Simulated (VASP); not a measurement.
A run of VASP 6.6.1 is set up as follows.

Contents of POSCAR:

```
C
1.0
    0.0000000000      1.7801408483      1.7801408483
    1.7801408483      0.0000000000      1.7801408483
    1.7801408483      1.7801408483      0.0000000000
C
2
Direct
    0.5000000000      0.5000000000      0.5000000000
    0.7500000000      0.7500000000      0.7500000000
```

INCAR.step1

```
SYSTEM = C
PREC = Accurate
ENCUT = 1430
ISMEAR = -1
SIGMA = 0.1
LREAL = .FALSE.
LASPH = .TRUE.
NELM = 120
NBANDS = 11
GGA = PE
ALGO = Normal
EDIFF = 1E-5
LWAVE = .TRUE.
LCHARG = .FALSE.
GGA_COMPAT = .FALSE.
```

File INCAR.step2:

```
SYSTEM = C
PREC = Accurate
ENCUT = 1430
EDIFF = 1E-6
ISMEAR = -1
SIGMA = 0.1
LREAL = .FALSE.
LASPH = .TRUE.
NELM = 120
ALGO = Normal
ISIF = 2
LWAVE = .FALSE.
LCHARG = .FALSE.
METAGGA = R2SCAN
LMIXTAU = .TRUE.
NBANDS = 11
ISTART = 1
GGA_COMPAT = .FALSE.
```

Contents of KPOINTS:

```
Automatic mesh
0
G
  22 22 22
  0 0 0
```

Potentials or basis: VASP PAW PBE potentials, release 64 (C_h).

Launch:

```sh
$ cat potpaw_PBE.64/C_h/POTCAR > POTCAR
$ cp INCAR.step1 INCAR
$ mpirun -np 1 vasp_std > vasp.out
$ cp INCAR.step2 INCAR
$ mpirun -np 1 vasp_std > vasp.out
```

**Question.** Predict the pressure.

**Answer.** -0.6 GPa.

**Question.** What does it give for the band gap on the k mesh?

**Answer.** 4.36 eV (least direct gap 5.89 eV).

Caveat: the PAW data sets were made with another functional, which shifts forces and pressure a little. A k mesh can miss the band edges.

Run time: the r2SCAN single point behind this (2 atoms in its input) took 7.4 min on one MPI rank of AMD EPYC 7R43 (Zen 3). The host was shared, so the time is rough.
